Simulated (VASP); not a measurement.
# CoTeH (P6_3/mmc) in VASP: a series of runs, part 2 of 2

VASP 6.6.1. Earlier steps stand in the parts before.

## (4) Relaxation of cell and atoms, PBE

This run uses another cell than the first one, of 12.92 Å³/atom.

Input file INCAR:

```
SYSTEM = CoTeH
ALGO = Normal
EDIFF = 1E-6
EDIFFG = -0.01
ENCUT = 600
GGA = PE
IBRION = 2
ISIF = 3
ISMEAR = 0
LASPH = .True.
LCHARG = .False.
LREAL = .False.
LWAVE = .False.
NELM = 80
NSW = 100
PREC = Accurate
SIGMA = 0.1
```

Input file KPOINTS:

```
k-points
0
Gamma
  12 12 4
  0 0 0
```

Input file POSCAR:

```
CoTeH
1.0
    3.1498487432      0.0000000000      0.0000000000
   -1.5749243716      2.7278490297      0.0000000000
    0.0000000000      0.0000000000      9.0235080205
Co Te H
2 2 2
Direct
    0.3333333333      0.6666666667      0.2500000000
    0.6666666667      0.3333333333      0.7500000000
    0.0000000000      0.0000000000      0.0000000000
    0.0000000000      0.0000000000      0.5000000000
    0.0000000000      0.0000000000      0.2500000000
    0.0000000000      0.0000000000      0.7500000000
```

On the command line:

```sh
$ cat potpaw_PBE.64/Co/POTCAR potpaw_PBE.64/Te/POTCAR potpaw_PBE.64/H/POTCAR > POTCAR
$ mpirun -np 1 vasp_std > vasp.out
```

Run time: 4.2 min. Hardware: 1 thread of Intel Xeon 6975P-C (Granite Rapids), shared host; peak memory 0.3 GiB.

Results (log left out):

- Free energy: -23.7567 eV
- Relaxed volume: 12.97 Å³/atom
- Relaxed cell: a = 3.163 Å, b = 3.163 Å, c = 8.980 Å, α = 90.00°, β = 90.00°, γ = 120.00°
- Space group after relaxing (to 0.1 Å): P6_3/mmc (No. 194)
- Energy gained by relaxing: 0.2 meV/atom
- Ionic steps: 8
- Pressure after relaxing: 0.0 GPa
- Band gap on the k mesh: zero (bands 16 and 17 overlap by 3.56 eV)

The path:
```csv
step,energy change (eV),largest force (eV/Å),pressure (GPa),volume (Å³)
1,0.0000,0.0000,0.42,77.53
2,-0.0009,0.0000,0.01,77.92
3,-0.0009,0.0000,-0.28,78.09
4,-0.0009,0.0000,-0.37,78.03
5,-0.0009,0.0000,-0.34,77.97
6,-0.0009,0.0000,-0.25,77.95
7,-0.0014,0.0000,-0.10,77.87
8,-0.0015,0.0000,-0.03,77.82
```

Final structure:
```
CELL_PARAMETERS angstrom
3.16322 0.00000 0.00000
-1.58161 2.73943 0.00000
0.00000 0.00000 8.98022
ATOMIC_POSITIONS crystal
Co 0.33333 0.66667 0.25000
Co 0.66667 0.33333 0.75000
Te 0.00000 0.00000 0.00000
Te 0.00000 0.00000 0.50000
H 0.00000 0.00000 0.25000
H 0.00000 0.00000 0.75000
```

Levels at points of the mesh, in eV from the Fermi level:
| k point | band 12 | band 13 | band 14 | band 15 | band 16 | band 17 | band 18 | band 19 | band 20 |
| --- | --- | --- | --- | --- | --- | --- | --- | --- | --- |
| (0.00, 0.00, 0.00) | -0.91 | -0.82 | -0.82 | -0.11 | 3.39 | 3.39 | 3.51 | 3.51 | 3.77 |
| (0.50, 0.00, 0.00) | -0.99 | -0.80 | -0.45 | -0.35 | -0.18 | 0.01 | 1.05 | 1.09 | 1.50 |
| (0.00, 0.00, 0.50) | -0.86 | -0.86 | -0.86 | 0.95 | 0.95 | 3.45 | 3.45 | 3.45 | 3.45 |
| (0.50, 0.00, 0.50) | -1.36 | -0.58 | -0.58 | -0.36 | -0.36 | 0.79 | 0.79 | 1.38 | 1.38 |

Caveat: spin-orbit coupling is left out, which moves the levels of the heavy elements; the run has no spin polarisation.

## (5) Single point, PBE, collinear spin, antiferromagnetic start

This run uses another cell than the first one, of 21.73 Å³/atom.

Input file INCAR:

```
SYSTEM = CoTeH
PREC = Accurate ; ENCUT = 520
EDIFF = 1E-6 ; ISMEAR = 0
SIGMA = 0.1 ; LREAL = .FALSE.
LASPH = .TRUE. ; NELM = 150
ALGO = Normal ; ISIF = 2
LWAVE = .FALSE. ; LCHARG = .TRUE.
ISPIN = 2 ; MAGMOM = -3 3 0 0 0 0
LORBIT = 11 ; LMAXMIX = 4
GGA = PE ; LELF = .TRUE.
LVHAR = .TRUE. ; NBANDS = 29
```

Input file KPOINTS:

```
Automatic mesh
0
G
  6 6 4
  0 0 0
```

Input file POSCAR:

```
CoTeH
1.0
    4.9710112300      0.0000000000      0.0000000000
   -2.4855056100      4.3050220100      0.0000000000
    0.0000000000      0.0000000000      6.0930305400
Co Te H
2 2 2
Direct
    0.3333333300      0.6666666700      0.2500000000
    0.6666666700      0.3333333300      0.7500000000
    0.0000000000      0.0000000000      0.0000000000
    0.0000000000      0.0000000000      0.5000000000
    0.0000000000      0.0000000000      0.2500000000
    0.0000000000      0.0000000000      0.7500000000
```

On the command line:

```sh
$ cat potpaw_PBE.64/Co/POTCAR potpaw_PBE.64/Te/POTCAR potpaw_PBE.64/H/POTCAR > POTCAR
$ mpirun -np 1 vasp_std > vasp.out
```

It took 1.9 min on 1 thread of Intel Xeon 6975P-C (Granite Rapids), shared host; peak memory 0.39 GiB.

Results (log left out):

```
Free energy                                           : -15.3973 eV
Pressure                                              : 12.0 GPa
Band gap on the k mesh                                : zero (filled and empty bands overlap)
Net moment                                            : 0.00 μB per cell
Site moments                                          : Co -2.05, +2.05; Te +0.00; H -0.00, +0.00 μB
Valence electrons inside the program's atomic spheres : Co 7.64; Te 3.59; H 0.75
```

Stress tensor (GPa, compression positive):
```
-7.13  0.00  0.00
 0.00 -7.13  0.00
 0.00  0.00 50.22
```

Levels at points of the mesh, in eV from the Fermi level:
Spin up:
```
           k point  band 13  band 14  band 15  band 16  band 17  band 18  band 19  band 20
(0.00, 0.00, 0.00)    -1.08    -0.90     0.05     0.05     0.51     0.51     0.90     1.59
(0.50, 0.00, 0.00)    -1.06    -0.95    -0.21    -0.19     0.22     0.76     1.09     1.86
(0.00, 0.00, 0.50)    -1.10    -1.04    -0.92    -0.65     0.16     0.16     0.21     0.21
(0.50, 0.00, 0.50)    -1.60    -0.93    -0.31    -0.11     0.27     0.39     0.68     0.98
```
Spin down:
```csv
k point,band 13,band 14,band 15,band 16,band 17,band 18,band 19,band 20
"(0.00, 0.00, 0.00)",-1.08,-0.90,0.05,0.05,0.51,0.51,0.90,1.59
"(0.50, 0.00, 0.00)",-1.06,-0.95,-0.21,-0.19,0.22,0.76,1.09,1.86
"(0.00, 0.00, 0.50)",-1.10,-1.04,-0.92,-0.65,0.16,0.16,0.21,0.21
"(0.50, 0.00, 0.50)",-1.60,-0.93,-0.31,-0.11,0.27,0.39,0.68,0.98
```

Caveat: the stress differs along the axes, from -7 to 50 GPa; the antiferromagnetic order is the one typed at the start, and another may lie lower; spin-orbit coupling is left out, which moves the levels of the heavy elements.

## (6) The runs side by side

```csv
task,spin,cell,k mesh,cutoff (eV),gap on the mesh (eV),pressure (GPa),moment (μB)
single point,off,"a = 3.162, b = 3.162, c = 8.991 Å, angles 90.0, 90.0, 120.0°, 6 atoms",12 × 12 × 4,520,none,-0.1,-
single point,"collinear, antiferromagnetic start","a = 3.150, b = 3.150, c = 9.024 Å, angles 90.0, 90.0, 120.0°, 6 atoms",6 × 6 × 4,520,none,0.3,0.00
relaxation of cell and atoms,off,"relaxed from a = 3.150, b = 3.150, c = 9.024 Å, angles 90.0, 90.0, 120.0°, 6 atoms",12 × 12 × 4,600,none,0.0,-
single point,"collinear, antiferromagnetic start","a = 4.971, b = 4.971, c = 6.093 Å, angles 90.0, 90.0, 120.0°, 6 atoms",6 × 6 × 4,520,none,12.0,0.00
```

Alike in all rows: level PBE; potentials or basis VASP PAW PBE potentials, release 64 (Co, Te, H); smearing gaussian 0.1 eV.

Caveats: some runs use coarse meshes; spin-orbit coupling is left out, which moves the levels of the heavy elements; the stress differs along the axes, from -7 to 50 GPa (at least some runs); the antiferromagnetic order is the one typed at the start, and another may lie lower (at least some runs).

Absolute energies hang on the potentials; compare differences alone.
